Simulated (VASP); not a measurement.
Here is a VASP 6.6.1 calculation.

File INCAR:

```
SYSTEM = Co3Si8Ni
ALGO = Normal
EDIFF = 1E-6
ENCUT = 520
GGA = PE
ISIF = 2
ISMEAR = 0
LASPH = .TRUE.
LCHARG = .TRUE.
LELF = .TRUE.
LREAL = .FALSE.
LVHAR = .TRUE.
LWAVE = .FALSE.
NBANDS = 46
NELM = 100
PREC = Accurate
SIGMA = 0.1
```

Contents of KPOINTS:

```
k-points
0
G
  4 4 4
  0 0 0
```

The input POSCAR:

```
Co3Si8Ni
1.0
    5.3705819000      0.0000000000      0.0000000000
    0.0000000000      5.3705819000      0.0000000000
    0.0000000000      0.0000000000      5.3705819000
Co Si Ni
3 8 1
Direct
    0.5000000000      0.0000000000      0.5000000000
    0.5000000000      0.5000000000      0.0000000000
    0.0000000000      0.5000000000      0.5000000000
    0.7478570000      0.2521430000      0.7478570000
    0.2521430000      0.2521430000      0.2521430000
    0.7478570000      0.7478570000      0.2521430000
    0.2521430000      0.7478570000      0.7478570000
    0.2521430000      0.7478570000      0.2521430000
    0.7478570000      0.7478570000      0.7478570000
    0.2521430000      0.2521430000      0.7478570000
    0.7478570000      0.2521430000      0.2521430000
    0.0000000000      0.0000000000      0.0000000000
```

Potentials or basis: VASP PAW PBE potentials, release 64 (Co, Si, Ni).

The run is started by

```bash
$ cat potpaw_PBE.64/Co/POTCAR potpaw_PBE.64/Si/POTCAR potpaw_PBE.64/Ni/POTCAR > POTCAR
$ mpirun -np 1 vasp_std > vasp.out
```

Q: Estimate the pressure.

A: -0.1 GPa.

Q: Predict the largest force.

A: 0.055 eV/Å.

Q: Estimate the band gap on the k mesh.

A: Zero (an odd number of electrons rules out a gap without spin polarisation).

Forces in eV/Å, atoms in the order of the input:
```
Co   0.000  0.000  0.000
Co   0.000  0.000  0.000
Co   0.000  0.000  0.000
Si   0.032 -0.032  0.032
Si  -0.032 -0.032 -0.032
Si   0.032  0.032 -0.032
Si  -0.032  0.032  0.032
Si  -0.032  0.032 -0.032
Si   0.032  0.032  0.032
Si  -0.032 -0.032  0.032
Si   0.032 -0.032 -0.032
Ni   0.000  0.000  0.000
```

Caveat: the run has no spin polarisation. Spin polarisation is off, so any magnetic state and its effect on volume and gap are missing.

Run time: the PBE single point behind this (12 atoms in its input) took 3.5 min (wall time) on one MPI rank of AMD EPYC 7R13. The host was shared with other jobs, which can slow a run.
